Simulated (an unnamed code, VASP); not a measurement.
# Two plane-wave programs on Ti5AlN6

```
Ti Al N
1.0
     2.98051    0.00000    0.00000
     0.00000    2.98051    0.00000
     0.00000    0.00000   12.73424
Ti Al N
5 1 6
Direct
  0.50000 0.50000 0.17020
  0.00000 0.00000 0.33169
  0.50000 0.50000 0.50000
  0.00000 0.00000 0.66831
  0.50000 0.50000 0.82980
  0.00000 0.00000 0.00000
  0.00000 0.00000 0.15986
  0.50000 0.50000 0.33418
  0.00000 0.00000 0.50000
  0.50000 0.50000 0.66582
  0.00000 0.00000 0.84014
  0.50000 0.50000 0.00000
```

Alike in both runs: task relaxation of cell and atoms; functional PBE; k mesh 12 × 12 × 4; occupations gaussian, width 0.1 eV; no spin polarisation.

|  | VASP | unnamed code |
| --- | --- | --- |
| version | VASP 6.6.1 | unnamed code |
| potentials or method | VASP PAW PBE potentials, release 64 (Ti_sv, Al, N) | scalar-relativistic, plane waves, PAW |
| plane-wave cutoff (eV) | 600 | 420 |
| valence electrons in the cell | 93 | 93 |

The unnamed code gave:

```
gap on the k mesh at the Fermi level, each at its own relaxed structure (eV)  : none
relaxed volume (Å³/atom)                                                      : 9.43
relaxed length of the cell vector where the two differ most in proportion (Å) : 12.734
```

What did VASP give for the same quantities?

gap on the k mesh at the Fermi level, each at its own relaxed structure (eV): none; relaxed volume (Å³/atom): 9.43; relaxed length of the cell vector where the two differ most in proportion (Å): 12.738.

A gap of «none» marks a metal or a gap that the smearing closes.

Cost of the runs:

|  | VASP | unnamed code |
| --- | --- | --- |
| wall time | not given | 23 s |
| run on | 1 core | 4 threads |
| processor | Intel Xeon Platinum 8559C (Emerald Rapids) | Intel Xeon Platinum 8259CL (Skylake/Cascade Lake) |
| launch command | `mpirun -np 1 vasp_std > vasp.out` | `dft run input.yaml --threads 4 --pin off --max-ram 8192MiB --backend cpu --events-out ev --progress --plain --runs-dir out` |

Each time is that of a single run on a host shared with other jobs, which can slow it. The unnamed code's time covers its whole relaxation, of 2 steps. The unnamed code was a development build. These times show the scale of the cost.
